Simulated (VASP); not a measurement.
Set up this calculation in VASP 6.6.1, as the native input.

| Property | Result |
| --- | --- |
| Task | single point |
| Functional | PBEsol |
| Potentials or basis | VASP PAW PBE potentials, release 64 (Zn, Te, S) |
| Cutoff | 500 eV |
| k mesh | 6 × 6 × 6 |
| Occupations | fermi-dirac, width 0.03 eV |
| Spin | no spin polarisation |
| Dipole correction | no |
| Further INCAR settings | ALGO = Normal; EDIFF = 1e-06; NBANDS = 30 |

The structure of ZnTeS4 lies in POSCAR:

```
ZnTeS4
1.0
   -3.0720445477      3.5915779826      3.9656235570
    3.0720445477     -3.5915779826      3.9656235570
    3.0720445477      3.5915779826     -3.9656235570
Zn Te S
1 1 4
Direct
    0.0000000000      0.5000000000      0.5000000000
    0.0000000000      0.0000000000      0.0000000000
    0.6693335374      0.5977230271      0.5789390594
    0.3306664626      0.9096055219      0.9283894897
    0.9812160323      0.4022769729      0.0716105103
    0.0187839677      0.0903944781      0.4210609406
```

The input as run:

INCAR

```
SYSTEM = ZnTeS4
PREC = Accurate
ENCUT = 500
EDIFF = 1E-6
ISMEAR = -1
SIGMA = 0.03
LREAL = .False.
LASPH = .True.
NELM = 120
ALGO = Normal
ISIF = 2
LWAVE = .False.
LCHARG = .False.
GGA = PS
NBANDS = 30
GGA_COMPAT = .False.
```

KPOINTS

```
regular mesh
0
Gamma
  6 6 6
  0 0 0
```

Potentials or basis: VASP PAW PBE potentials, release 64 (Zn, Te, S).

Command:

```bash
$ cat potpaw_PBE.64/Zn/POTCAR potpaw_PBE.64/Te/POTCAR potpaw_PBE.64/S/POTCAR > POTCAR
$ mpirun -np 1 vasp_std > vasp.out
```

Results of the run:

The pressure is 0.0 GPa. The largest force is 0.016 eV/Å. The band gap on the k mesh is 1.12 eV.

Caveat: the PAW data sets were made with another functional, which shifts forces and pressure a little; spin-orbit coupling is left out, which moves the levels of the heavy elements.

It took 7.2 min on 1 thread of Oxide Virtual Turin-like Processor, on a shared host, peak memory 0.42 GiB.
